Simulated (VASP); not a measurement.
# LiMg3 (P1) in VASP: a series of runs

LiMg3 is run at these levels: LDA; tasks: single point.

Everything below comes from runs of VASP 6.6.1. Logs are shortened: lines on timing, memory, paths and dates and some standing lists are left out, and cuts for length are marked.

## (1) The cell of the first run

The typed cell holds 4 atoms: a = 3.146 Å, b = 3.146 Å, c = 10.122 Å, α = 90.00°, β = 90.00°, γ = 120.00°.

## (2) Single point, LDA

File INCAR:

```
ALGO = Normal
EDIFF = 1E-6
ENCUT = 520
ISIF = 2
ISMEAR = -1
LASPH = T
LCHARG = F
LREAL = F
LWAVE = F
NBANDS = 12
NELM = 60
PREC = Accurate
SIGMA = 0.1
```

File KPOINTS:

```
k-points
0
Gamma
  9 9 3
```

File POSCAR:

```
LiMg3
1.0
    3.1461740000      0.0000000000      0.0000000000
   -1.5730870000      2.7246660000      0.0000000000
    0.0000000000      0.0000000000     10.1216000000
Li Mg
1 3
Direct
    0.6666666667      0.3333333333      0.5000000000
    0.6666666667      0.3333333333      0.0000000000
   -0.0635692749      0.0000000000      0.7425650000
    0.0000000000      0.0000000000      0.2574350000
```

Potentials or basis: VASP PAW LDA potentials, release 64 (Li_sv, Mg).

The run is started by

```
cat potpaw_LDA.64/Li_sv/POTCAR potpaw_LDA.64/Mg/POTCAR > POTCAR
mpirun -np 1 vasp_std > vasp.out
```

OUTCAR:

```text
EDIFF = 1E-6
   ENCUT = 520
   ISIF = 2
   ISMEAR = -1
   LASPH = T
   LREAL = F
   NELM = 60
   PREC = Accurate

 ion  position               nearest neighbor table
   1  0.667  0.333  0.500-   3 2.96   4 3.05   4 3.05   4 3.05   3 3.06
   2  0.667  0.333  0.000-   3 3.08   4 3.18   4 3.18   4 3.18   3 3.18   3 3.28
   3  0.936  0.000  0.743-   1 2.96   1 3.06   2 3.08   2 3.18   2 3.28
   4  0.000  0.000  0.257-   1 3.05   1 3.05   1 3.05   2 3.18   2 3.18   2 3.18

  LATTYP: Found a hexagonal cell.
 ALAT       =     3.1461740000
 C/A-ratio  =     3.2171138659

  Lattice vectors:

 A1 = (   3.1461740000,   0.0000000000,   0.0000000000)
 A2 = (  -1.5730870000,   2.7246660000,   0.0000000000)
 A3 = (   0.0000000000,   0.0000000000,  10.1216000000)

Analysis of symmetry for initial positions (statically):
=====================================================================
 Subroutine PRICEL returns:
 Original cell was already a primitive cell.

 Routine SETGRP: Setting up the symmetry group for a
 hexagonal supercell.

 Subroutine GETGRP returns: Found  1 space group operations
 (whereof  1 operations were pure point group operations)
 out of a pool of 24 trial point group operations.

The static configuration has the point symmetry C_1 .

Analysis of symmetry for dynamics (positions and initial velocities):
=====================================================================
 Subroutine PRICEL returns:
 Original cell was already a primitive cell.

 Routine SETGRP: Setting up the symmetry group for a
 hexagonal supercell.

 Subroutine GETGRP returns: Found  1 space group operations
 (whereof  1 operations were pure point group operations)
 out of a pool of 24 trial point group operations.

The dynamic configuration has the point symmetry C_1 .

 Subroutine INISYM returns: Found  1 space group operations
 (whereof  1 operations are pure point group operations),
 and found     1 'primitive' translations

----------------------------------------------------------------------------------------

                                     Primitive cell

  volume of cell :      86.7651

  direct lattice vectors                    reciprocal lattice vectors
     3.146174000  0.000000000  0.000000000     0.317846375  0.183508731  0.000000000
    -1.573087000  2.724666000  0.000000000     0.000000000  0.367017462  0.000000000
     0.000000000  0.000000000 10.121600000     0.000000000  0.000000000  0.098798609

  length of vectors
     3.146174000  3.146173473 10.121600000     0.367017400  0.367017462  0.098798609

  position of ions in fractional coordinates (direct lattice)
     0.666666667  0.333333333  0.500000000
     0.666666667  0.333333333  0.000000000
     0.936430725  0.000000000  0.742565000
     0.000000000  0.000000000  0.257435000

  ion indices of the primitive-cell ions
   primitive index   ion index
                 1           1
                 2           2
                 3           3
                 4           4

----------------------------------------------------------------------------------------

 KPOINTS: k-points

Automatic generation of k-mesh.
 Grid dimensions read from file:
 generate k-points for:    9    9    3

 Generating k-lattice:

  Cartesian coordinates                     Fractional coordinates (reciprocal lattice)
     0.035316264  0.020389859  0.000000000     0.111111111  0.000000000  0.000000000
     0.000000000  0.040779718  0.000000000     0.000000000  0.111111111  0.000000000
     0.000000000  0.000000000  0.032932870     0.000000000  0.000000000  0.333333333

  Length of vectors
     0.040779711  0.040779718  0.032932870

  Shift w.r.t. Gamma in fractional coordinates (k-lattice)
     0.000000000  0.000000000  0.000000000

 Subroutine IBZKPT returns following result:
 ===========================================

 Found    122 irreducible k-points:

 Following reciprocal coordinates:
            Coordinates               Weight
  0.000000  0.000000  0.000000      1.000000
  0.111111  0.000000  0.000000      2.000000
  0.000000  0.111111  0.000000      2.000000
 -0.111111  0.111111  0.000000      2.000000
  0.222222 -0.000000  0.000000      2.000000
  0.000000  0.222222  0.000000      2.000000
[... 16 lines left out ...]
  0.333333  0.111111  0.000000      2.000000
 -0.111111  0.444444  0.000000      2.000000
 [... further k-points ...]
   k-points           NKPTS =    122   k-points in BZ     NKDIM =    122   number of bands    NBANDS=     12
   number of dos      NEDOS =    301   number of ions     NIONS =      4
   total plane-waves  NPLWV =  46080
   dimension x,y,z NGX =    24 NGY =   24 NGZ =   80
   dimension x,y,z NGXF=    48 NGYF=   48 NGZF=  160
   ions per type =               1   3
   NGX,Y,Z   is equivalent  to a cutoff of  12.68, 12.68, 13.14 a.u.
   NGXF,Y,Z  is equivalent  to a cutoff of  25.36, 25.36, 26.28 a.u.
 SYSTEM =  unknown system
   PREC   = accura    normal or accurate (medium, high low for compatibility)
   ISTART =      0    job   : 0-new  1-cont  2-samecut
   ICHARG =      2    charge: 1-file 2-atom 10-const
   ISPIN  =      1    spin polarized calculation?
   LNONCOLLINEAR =      F non collinear calculations
   LSORBIT =      F    spin-orbit coupling
   LASPH  =      T    aspherical Exc in radial PAW
   ENCUT  =  520.0 eV  38.22 Ry    6.18 a.u.   5.85  5.85 18.82*2*pi/ulx,y,z
   NELM   =     60;   NELMIN=  2; NELMDL= -5     # of ELM steps
   EDIFF  = 0.1E-05   stopping-criterion for ELM
   LREAL  =      F    real-space projection
   EDIFFG = 0.1E-04   stopping-criterion for IOM
   NSW    =      0    number of steps for IOM
   IBRION =     -1    ionic relax: 0-MD 1-quasi-New 2-CG
   NFREE  =      0    steps in history (QN), initial steepest desc. (CG)
   ISIF   =      2    stress and relaxation
   ISYM   =      2    0-nonsym 1-usesym 2-fastsym
   POTIM  = 0.5000    time-step for ionic-motion
   TEBEG  =    0.0;   TEEND  =   0.0 temperature during run
   PSTRESS=    0.0 pullay stress
   NELECT =       9.0000    total number of electrons
   NUPDOWN=      -1.0000    fix difference up-down
   EMIN   =  10.00;   EMAX   =-10.00  energy-range for DOS
   EFERMI =   0.00;   METHOD = LEGACY
   ISMEAR =    -1;   SIGMA  =   0.10  broadening in eV -4-tet -1-fermi 0-gaus
   EFERMI_NEDOS =   21; number of points for ismear=-14 and -15
   IALGO  =     38    algorithm
   IMIX   =      4    mixing-type and parameters
     AMIX     =   0.40;   BMIX     =  1.00
     AMIX_MAG =   1.60;   BMIX_MAG =  1.00
  volume/ion in A,a.u.               =      21.69       146.38
  Fermi-wavevector in a.u.,A,eV,Ry     =   0.769202  1.453582  8.050190  0.591672
  Thomas-Fermi vector in A             =   1.870140
   LORBIT       =      0    0 simple, 1 ext, 2 COOP (PROOUT), +10 PAW based schemes
   GGA     = CA    functional components
   LHFCALC =     F    Hartree Fock is set to
   AEXX    =    0.0000 exact exchange contribution
   IVDW    =     0    specifies the selected vdW correction
   LEPSILON=     F    determine dielectric tensor
   LRPA    =     F    only Hartree local field effects (RPA)
 non-spin polarized calculation
  energy-cutoff  :      520.00
  volume of cell :       86.77
 maximum number of plane-waves:      2359
   NGX = 11   NGY = 11   NGZ = 37

 number of electron       9.0000002 magnetization

 Free energy of the ion-electron system (eV)
  ---------------------------------------------------
  ext. energy  EPLUGINS =         0.00000000
  ---------------------------------------------------
  free energy    TOTEN  =        -7.59522337 eV

  energy without entropy =       -7.54412827  energy(sigma->0) =       -7.56967582

 E-fermi :   2.1365     XC(G=0):  -8.4217

 val. band max:        2.1360411666   @ k =  -0.4444  -0.2222  -0.3333
 cond. band min:       2.1375204589   @ k =   0.4444   0.1111   0.0000
 fundamental gap:      0.0014792923
 Fermi energy:         2.1365288245

 k-point     1 :       0.0000    0.0000    0.0000
  band No.  band energies     occupation
      1     -43.4206      2.00000
      2      -4.5260      2.00000
      3      -3.3096      2.00000
      4      -2.0794      2.00000
      5       0.9068      1.99999
      6       2.2005      0.69052
      7       7.7368      0.00000
      8       8.5671      0.00000
      9      13.2324      0.00000
     10      13.2502      0.00000
     11      13.7298      0.00000
     12      13.7436      0.00000

 k-point     2 :       0.1111    0.0000    0.0000
  band No.  band energies     occupation
      1     -43.4194      2.00000
      2      -4.2781      2.00000
      3      -3.0618      2.00000
      4      -1.8541      2.00000
      5       1.1378      1.99991
      6       2.3961      0.13878
      7       7.9320      0.00000
      8       8.6730      0.00000
      9      10.4966      0.00000
     10      11.6527      0.00000
     11      11.9461      0.00000
     12      12.0489      0.00000

 k-point     3 :       0.0000    0.1111    0.0000
  band No.  band energies     occupation
      1     -43.4194      2.00000
      2      -4.2781      2.00000
      3      -3.0618      2.00000
      4      -1.8544      2.00000
      5       1.1378      1.99991
      6       2.3948      0.14051
      7       7.9363      0.00000
      8       8.6742      0.00000
      9      10.5082      0.00000
     10      11.6509      0.00000
     11      11.9593      0.00000
     12      12.0521      0.00000
[... 286 lines left out ...]
 k-point    23 :       0.3333    0.1111    0.0000
  band No.  band energies     occupation
      1     -43.4116      2.00000
      2      -1.3569      2.00000
      3      -0.1512      2.00000
      4       0.7605      2.00000
      5       2.7718      0.00348
      6       3.8506      0.00000
      7       4.1857      0.00000
      8       4.5122      0.00000
      9       5.4304      0.00000
     10       7.0824      0.00000
     11       8.0457      0.00000
     12       8.4419      0.00000

 k-point    24 :      -0.1111    0.4444    0.0000
  band No.  band energies     occupation
      1     -43.4115      2.00000
      2      -1.3580      2.00000
      3      -0.1533      2.00000
      4       0.7523      2.00000
      5       2.7520      0.00424
      6       3.8509      0.00000
      7       4.2160      0.00000
      8       4.5000      0.00000
      9       5.4607      0.00000
     10       7.1732      0.00000
     11       8.0294      0.00000
     12       8.4446      0.00000

 [... further k-points ...]

------------------------ aborting loop because EDIFF is reached ----------------------------------------

  FORCE on cell =-STRESS in cart. coord.  units (eV):
  Direction    XX          YY          ZZ          XY          YZ          ZX
  --------------------------------------------------------------------------------------
  -------------------------------------------------------------------------------------
  Total       -0.7644542     -0.7427703     -1.1325769     -0.1782830      0.0087696     -0.0541120
  in kB      -14.1161690    -13.7157621    -20.9138073     -3.2921175      0.1619366     -0.9992145
  external PRESSURE =     -16.2485795 kB  Pullay stress =       0.0000000 kB

 VOLUME and BASIS-vectors are now :
 -----------------------------------------------------------------------------
  energy-cutoff  :      520.00
  volume of cell :       86.77
      direct lattice vectors                 reciprocal lattice vectors
     3.146174000  0.000000000  0.000000000     0.317846375  0.183508731  0.000000000
    -1.573087000  2.724666000  0.000000000     0.000000000  0.367017462  0.000000000
     0.000000000  0.000000000 10.121600000     0.000000000  0.000000000  0.098798609

 POSITION                                       TOTAL-FORCE (eV/Angst)
 -----------------------------------------------------------------------------------
      1.57309      0.90822      5.06080        -0.048784      0.011183     -0.010509
      1.57309      0.90822      0.00000        -0.062024      0.013183      0.015778
      2.94617      0.00000      7.51595         0.115535     -0.024284      0.026270
      0.00000      0.00000      2.60565        -0.004727     -0.000083     -0.031539
 -----------------------------------------------------------------------------------
    total drift:                               -0.000017      0.000004      0.000006

  FREE ENERGIE OF THE ION-ELECTRON SYSTEM (eV)
  ---------------------------------------------------
  free  energy   TOTEN  =        -7.5952233673 eV

  energy  without entropy=       -7.5441282664  energy(sigma->0) =       -7.56967582
```

It took 1.8 min on 1 thread of Intel Xeon 8259CL, shared host; peak memory 0.26 GiB.

Results:

- Free energy: -7.5952 eV
- Largest force: 0.121 eV/Å
- Band gap on the k mesh: zero (an odd number of electrons rules out a gap without spin polarisation)

Forces on the atoms (eV/Å):
```
Li  -0.049  0.011 -0.011
Mg  -0.062  0.013  0.016
Mg   0.116 -0.024  0.026
Mg  -0.005  0.000 -0.032
```

Caveat: the cutoff is under 1.25 times the usual one of these potentials, so pressure, stress and relaxed cells hold a basis-set (Pulay) error.

(Continued in part 2 of 2.)
